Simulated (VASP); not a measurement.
A run of VASP 6.6.1 is set up as follows.

INCAR

```
SYSTEM = Mo
PREC     = Accurate       ! precision mode
ENCUT    = 500            ! plane-wave cutoff, eV
EDIFF    = 1E-6           ! SCF threshold, eV
ISMEAR   = 0              ! smearing method
SIGMA    = 0.1            ! smearing width, eV
LREAL    = .FALSE.        ! projectors in reciprocal space
LASPH    = .TRUE.         ! aspherical terms in the spheres
NELM     = 120            ! most SCF steps
ALGO     = Normal         ! electronic algorithm
ISIF     = 2              ! what is computed and relaxed
LWAVE    = .FALSE.        ! write WAVECAR
LCHARG   = .FALSE.        ! write CHGCAR
GGA      = PE             ! functional
NBANDS   = 13             ! bands
GGA_COMPAT= .FALSE.
```

Contents of KPOINTS:

```
Automatic mesh
0
G
  18 18 18
  0 0 0
```

Contents of POSCAR:

```
Mo
1.0
   -1.5802308512      1.5802308512      1.5802308512
    1.5802308512     -1.5802308512      1.5802308512
    1.5802308512      1.5802308512     -1.5802308512
Mo
1
Direct
    0.0000000000      0.0000000000      0.0000000000
```

Potentials or basis: VASP PAW PBE potentials, release 64 (Mo_sv).

Launch:

```bash
$ cat potpaw_PBE.64/Mo_sv/POTCAR > POTCAR
$ mpirun -np 1 vasp_std > vasp.out
```

What does it give for the pressure?

0.5 GPa.

What does it give for the band gap on the k mesh?

Zero (bands 7 and 8 overlap by 5.27 eV).

Timing: the PBE single point behind this needed 19 s (wall time) on one MPI rank of Intel Xeon 8481C. The host was shared with other jobs, which can slow a run.
